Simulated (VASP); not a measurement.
# Mn3GaCl (Pm-3m) in VASP: single point with PBEsol

Aim: the single point of Mn3GaCl with PBEsol.

Everything below comes from runs of VASP 6.6.1. Logs are shortened: lines on timing, memory, paths and dates and some standing lists are left out, and cuts for length are marked.

## (1) The cell of the first run

It takes space group Pm-3m (No. 221, cubic). Conventional cell: a = 4.217 Å, b = 4.217 Å, c = 4.217 Å, α = 90.00°, β = 90.00°, γ = 90.00°. Ga (site symmetry m-3m) has 12 Mn at 2.98 Å and 8 Cl at 3.65 Å within 3.9 Å. Mn (site symmetry 4/mmm) has 2 Cl at 2.11 Å within 2.8 Å. Within 2.8 Å of Cl (site symmetry m-3m) lie 6 Mn at 2.11 Å.

## (2) Single point, PBEsol

The input, INCAR:

```
  PREC = Accurate
  ENCUT = 500
  EDIFF = 1E-6
  ISMEAR = 0
  SIGMA = 0.0345
  LREAL = False
  LASPH = True
  NELM = 120
  ALGO = Normal
  ISIF = 2
  LWAVE = False
  LCHARG = False
  GGA = PS
  NBANDS = 38
  GGA_COMPAT = False
```

The input, KPOINTS:

```
Automatic mesh
0
Gamma
  4 4 4
```

The input, POSCAR:

```
Mn3GaCl
1.0
    4.2166080000      0.0000000000      0.0000000000
    0.0000000000      4.2166080000      0.0000000000
    0.0000000000      0.0000000000      4.2166080000
Ga Mn Cl
1 3 1
Direct
    0.0000000000      0.0000000000      0.0000000000
    0.0000000000      0.5000000000      0.5000000000
    0.5000000000      0.0000000000      0.5000000000
    0.5000000000      0.5000000000      0.0000000000
    0.5000000000      0.5000000000      0.5000000000
```

Potentials or basis: VASP PAW PBE potentials, release 64 (Ga_d, Mn_pv, Cl).

Run with:

```sh
$ cat potpaw_PBE.64/Ga_d/POTCAR potpaw_PBE.64/Mn_pv/POTCAR potpaw_PBE.64/Cl/POTCAR > POTCAR
$ mpirun -np 1 vasp_std > vasp.out
```

OUTCAR:

```text
PREC = Accurate
   ENCUT = 500
   EDIFF = 1E-6
   ISMEAR = 0
   LREAL = False
   LASPH = True
   NELM = 120
   ISIF = 2
   GGA = PS

 ion  position               nearest neighbor table
   1  0.000  0.000  0.000-   2 2.98   3 2.98   4 2.98   2 2.98   3 2.98   2 2.98   4 2.98   2 2.98
                             3 2.98   4 2.98   3 2.98   4 2.98
   2  0.000  0.500  0.500-   5 2.11   5 2.11   4 2.98   1 2.98   1 2.98   4 2.98   1 2.98   3 2.98
                             1 2.98   3 2.98   4 2.98   3 2.98   4 2.98   3 2.98
   3  0.500  0.000  0.500-   5 2.11   5 2.11   4 2.98   1 2.98   1 2.98   4 2.98   2 2.98   4 2.98
                             2 2.98   4 2.98   1 2.98   2 2.98   1 2.98   2 2.98
   4  0.500  0.500  0.000-   5 2.11   5 2.11   3 2.98   1 2.98   2 2.98   3 2.98   2 2.98   1 2.98
                             3 2.98   3 2.98   1 2.98   2 2.98   2 2.98   1 2.98
   5  0.500  0.500  0.500-   2 2.11   3 2.11   4 2.11   4 2.11   3 2.11   2 2.11

  LATTYP: Found a simple cubic cell.
 ALAT       =     4.2166080000

  Lattice vectors:

 A1 = (   4.2166080000,   0.0000000000,   0.0000000000)
 A2 = (   0.0000000000,   4.2166080000,   0.0000000000)
 A3 = (   0.0000000000,   0.0000000000,   4.2166080000)

Analysis of symmetry for initial positions (statically):
=====================================================================
 Subroutine PRICEL returns:
 Original cell was already a primitive cell.

 Routine SETGRP: Setting up the symmetry group for a
 simple cubic supercell.

 Subroutine GETGRP returns: Found 48 space group operations
 (whereof 48 operations were pure point group operations)
 out of a pool of 48 trial point group operations.

The static configuration has the point symmetry O_h .

Analysis of symmetry for dynamics (positions and initial velocities):
=====================================================================
 Subroutine PRICEL returns:
 Original cell was already a primitive cell.

 Routine SETGRP: Setting up the symmetry group for a
 simple cubic supercell.

 Subroutine GETGRP returns: Found 48 space group operations
 (whereof 48 operations were pure point group operations)
 out of a pool of 48 trial point group operations.

The dynamic configuration has the point symmetry O_h .

 Subroutine INISYM returns: Found 48 space group operations
 (whereof 48 operations are pure point group operations),
 and found     1 'primitive' translations

----------------------------------------------------------------------------------------

                                     Primitive cell

  volume of cell :      74.9704

  direct lattice vectors                    reciprocal lattice vectors
[... 83 lines left out ...]
   NFREE  =      0    steps in history (QN), initial steepest desc. (CG)
   ISIF   =      2    stress and relaxation
   ISYM   =      2    0-nonsym 1-usesym 2-fastsym
   POTIM  = 0.5000    time-step for ionic-motion
   TEBEG  =    0.0;   TEEND  =   0.0 temperature during run
   PSTRESS=    0.0 pullay stress
   NELECT =      59.0000    total number of electrons
   NUPDOWN=      -1.0000    fix difference up-down
   EMIN   =  10.00;   EMAX   =-10.00  energy-range for DOS
   EFERMI =   0.00;   METHOD = LEGACY
   ISMEAR =     0;   SIGMA  =   0.03  broadening in eV -4-tet -1-fermi 0-gaus
   EFERMI_NEDOS =   21; number of points for ismear=-14 and -15
   IALGO  =     38    algorithm
   IMIX   =      4    mixing-type and parameters
     AMIX     =   0.40;   BMIX     =  1.00
     AMIX_MAG =   1.60;   BMIX_MAG =  1.00
  volume/ion in A,a.u.               =      14.99       101.19
  Fermi-wavevector in a.u.,A,eV,Ry     =   1.511456  2.856238 31.082513  2.284500
  Thomas-Fermi vector in A             =   2.621511
   LORBIT       =      0    0 simple, 1 ext, 2 COOP (PROOUT), +10 PAW based schemes
   GGA     = PS    functional components
   LHFCALC =     F    Hartree Fock is set to
   AEXX    =    0.0000 exact exchange contribution
   IVDW    =     0    specifies the selected vdW correction
   LEPSILON=     F    determine dielectric tensor
   LRPA    =     F    only Hartree local field effects (RPA)
 non-spin polarized calculation
 Gauss-broadening in eV      SIGMA  =   0.03
  energy-cutoff  :      500.00
  volume of cell :       74.97
 maximum number of plane-waves:      1935
 NGX is ok and might be reduce to    32

 number of electron      58.9999966 magnetization

 Free energy of the ion-electron system (eV)
  ---------------------------------------------------
  ext. energy  EPLUGINS =         0.00000000
  ---------------------------------------------------
  free energy    TOTEN  =       -30.15368346 eV

  energy without entropy =      -30.14916342  energy(sigma->0) =      -30.15142344

 E-fermi :   7.5843     XC(G=0): -11.9553

 val. band max:        7.5571139399   @ k =   0.5000   0.2500   0.0000
 cond. band min:       7.5866215336   @ k =   0.5000   0.0000   0.0000
 fundamental gap:      0.0295075937
 Fermi energy:         7.5843203717

 k-point     1 :       0.0000    0.0000    0.0000
  band No.  band energies     occupation
      1     -40.5721      2.00000
      2     -40.5721      2.00000
      3     -40.5721      2.00000
      4     -40.0428      2.00000
      5     -40.0428      2.00000
      6     -40.0428      2.00000
[... 399 lines left out ...]
     37       9.1075      0.00000
     38      14.5612      0.00000

------------------------ aborting loop because EDIFF is reached ----------------------------------------

  FORCE on cell =-STRESS in cart. coord.  units (eV):
  Direction    XX          YY          ZZ          XY          YZ          ZX
  --------------------------------------------------------------------------------------
  -------------------------------------------------------------------------------------
  Total       -8.8212054     -8.8212054     -8.8212054      0.0000000      0.0000000     -0.0000000
  in kB     -188.5162676   -188.5162676   -188.5162676      0.0000000      0.0000000     -0.0000000
  external PRESSURE =    -188.5162676 kB  Pullay stress =       0.0000000 kB

 VOLUME and BASIS-vectors are now :
 -----------------------------------------------------------------------------
  energy-cutoff  :      500.00
  volume of cell :       74.97
      direct lattice vectors                 reciprocal lattice vectors
     4.216608000  0.000000000  0.000000000     0.237157450  0.000000000  0.000000000
     0.000000000  4.216608000  0.000000000     0.000000000  0.237157450  0.000000000
     0.000000000  0.000000000  4.216608000     0.000000000  0.000000000  0.237157450

 POSITION                                       TOTAL-FORCE (eV/Angst)
 -----------------------------------------------------------------------------------
      0.00000      0.00000      0.00000         0.000000      0.000000      0.000000
      0.00000      2.10830      2.10830         0.000000      0.000000      0.000000
      2.10830      0.00000      2.10830         0.000000      0.000000      0.000000
      2.10830      2.10830      0.00000         0.000000      0.000000      0.000000
      2.10830      2.10830      2.10830         0.000000      0.000000      0.000000
 -----------------------------------------------------------------------------------
    total drift:                                0.000000     -0.000000     -0.000000

  FREE ENERGIE OF THE ION-ELECTRON SYSTEM (eV)
  ---------------------------------------------------
  free  energy   TOTEN  =       -30.1536834644 eV

  energy  without entropy=      -30.1491634206  energy(sigma->0) =      -30.15142344
```

Wall time 31 s (1 thread of Intel Xeon 8481C, shared host); peak memory 0.18 GiB.

What came out:

| Item | Value |
| --- | --- |
| Free energy | -30.1537 eV |
| Pressure | -18.9 GPa |
| Band gap on the k mesh | zero (an odd number of electrons rules out a gap without spin polarisation) |

Caveat: the k points lie up to 0.37 Å⁻¹ apart, too coarse for converged energies and pressures of a metal; the PAW data sets were made with another functional, which shifts forces and pressure a little; the run has no spin polarisation. Spin polarisation is off, so any magnetic state and its effect on volume and gap are missing.

The gap in the log of VASP goes by the Fermi energy; the results here count the filled bands.